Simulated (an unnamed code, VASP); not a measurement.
One calculation of TiAl3, two programs

INCAR

```
  ALGO = Fast
  EDIFF = 1E-7
  ENCUT = 520
  GGA = PS
  ISIF = 2
  ISMEAR = 0
  LASPH = True
  LCHARG = False
  LREAL = False
  LWAVE = False
  NBANDS = 18
  NELM = 80
  PREC = Accurate
  SIGMA = 0.15
```

The input KPOINTS:

```
k-points
0
Gamma
  12 12 12
```

The input POSCAR:

```
TiAl3
1.0
    3.8298944658      0.0000000000      0.0000000000
    0.0000000000      3.8298944658      0.0000000000
    0.0000000000      0.0000000000      4.0075699823
Ti Al
1 3
Direct
    0.0000000000      0.0000000000      0.0000000000
    0.5000000000      0.5000000000      0.0000000000
    0.5000000000      0.0000000000      0.5000000000
    0.0000000000      0.5000000000      0.5000000000
```

Input for the unnamed code:

```yaml
crystal:
  lattice:
    - [3.8298944658, 0.0, 0.0]
    - [0.0, 3.8298944658, 0.0]
    - [0.0, 0.0, 4.0075699823]
  atoms:
    - { symbol: Ti, position: [0.0, 0.0, 0.0] }
    - { symbol: Al, position: [0.5, 0.5, 0.0] }
    - { symbol: Al, position: [0.5, 0.0, 0.5] }
    - { symbol: Al, position: [0.0, 0.5, 0.5] }
basis:
  ecutwfc: 420
kpoints:
  mp_grid: { grid: [12, 12, 12] }
hamiltonian:
  xc: pbesol
scf:
  occupations: { method: gaussian, width: 0.15 }
output:
  forces: true
  stress: true
  eigenvalues: true
```

Change from the starting cell: strain -0.030 along x and y, +0.015 along z, atoms carried along.

Alike in both runs: task single point; functional PBEsol; k mesh 12 × 12 × 12; occupations gaussian, width 0.15 eV; no spin polarisation.

```csv
,VASP,unnamed code
version,VASP 6.6.1,unnamed code
potentials or method,"VASP PAW PBE potentials, release 64 (Ti_sv, Al)","scalar-relativistic, plane waves, PAW"
plane-wave cutoff (eV),520,420
valence electrons in the cell,21,21
```

The unnamed code gave:

```
gap on the k mesh at the Fermi level (eV)                     : none
pressure (GPa)                                                : 5.9
traceless stress, the component that is largest in VASP (GPa) : -4.29
```

Question: What did VASP give for the same quantities?

Answer: gap on the k mesh at the Fermi level (eV): none; pressure (GPa): 5.9; traceless stress, the component that is largest in VASP (GPa): -4.30.

VASP's potentials were made for PBE, not for PBEsol. A gap of «none» marks a metal or a gap that the smearing closes.

Time and hardware:

|  | unnamed code | VASP |
| --- | --- | --- |
| wall time | 3.8 s | not given |
| run on | 2 threads | 1 core |
| processor | Arm Neoverse V2 | AMD EPYC 9R45 (Zen 5) |
| launch command | `dft run input.yaml --threads 2 --pin off --max-ram 5120MiB --backend cpu --events-out ev --progress --plain --runs-dir out` | `mpirun -np 1 vasp_std > vasp.out` |

Each run was timed once on a host shared with other jobs, which can slow it. A time includes anything else that the run computed. The unnamed code was a development build. These times show the scale of the cost.
